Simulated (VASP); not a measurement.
The system is Ga2PN.

```
Ga N P
1.0
     0.00000   -2.48966   -2.48966
    -2.48966    0.00000   -2.48966
     2.48966    2.48966   -4.97931
Ga N P
2 1 1
Direct
  0.50000 0.50000 0.50000
  0.00000 0.00000 0.00000
  0.87500 0.87500 0.37500
  0.37500 0.37500 0.87500
```

* Program: VASP 6.6.1
* Task: relaxation of cell and atoms
* Functional: PBEsol
* Potentials or basis: VASP PAW PBE potentials, release 64 (Ga_d, N, P)
* Cutoff: 600 eV
* k mesh: 8 × 8 × 8
* Occupations: gaussian, width 0.02 eV
* Spin: no spin polarisation

At the start: pressure 5.1 GPa; volume 15.43 Å³/atom.

**Question.** How do energy, volume and symmetry change on relaxing?

**Answer.** Over 10 steps the energy falls by 193.1 meV/atom and the volume is 15.53 Å³/atom (+0.6 %); space group R3m (No. 160, to 0.1 Å) before and after.

Step by step:
| step | energy change (eV) | largest force (eV/Å) | pressure (GPa) | volume (Å³) |
| --- | --- | --- | --- | --- |
| 1 | 0.0000 | 3.8629 | 5.12 | 61.73 |
| 2 | -0.6643 | 0.6248 | -5.86 | 66.23 |
| 3 | -0.6671 | 0.8479 | -5.38 | 65.92 |
| 4 | -0.7375 | 0.6458 | 2.01 | 61.51 |
| 5 | -0.7517 | 0.3670 | -0.40 | 62.72 |
| 6 | -0.7684 | 0.2176 | 0.34 | 62.07 |
| 7 | -0.7690 | 0.2347 | 0.51 | 61.92 |
| 8 | -0.7717 | 0.0811 | -0.19 | 62.21 |
| 9 | -0.7718 | 0.0644 | -0.11 | 62.17 |
| 10 | -0.7722 | 0.0143 | 0.05 | 62.11 |

Final structure:
```yaml
crystal:
  lattice:
    - [0.00000, -2.48054, -2.48054]
    - [-2.48054, 0.00000, -2.48054]
    - [2.53813, 2.53813, -5.01867]
  atoms:
    - { symbol: Ga, position: [0.51083, 0.51083, 0.46752] }
    - { symbol: Ga, position: [0.98699, 0.98699, 0.03902] }
    - { symbol: N, position: [0.87547, 0.87547, 0.37360] }
    - { symbol: P, position: [0.37672, 0.37672, 0.86985] }
```

Caveat: the PAW data sets were made with another functional, which shifts forces and pressure a little.

Timing: the PBEsol cell relaxation behind this (4 atoms in its input) took 6.4 min of wall time on 4 MPI ranks of Intel Xeon Platinum 8488C (Sapphire Rapids). Command: `mpirun -np 4 vasp_std > vasp.out`. The host was shared with other jobs.
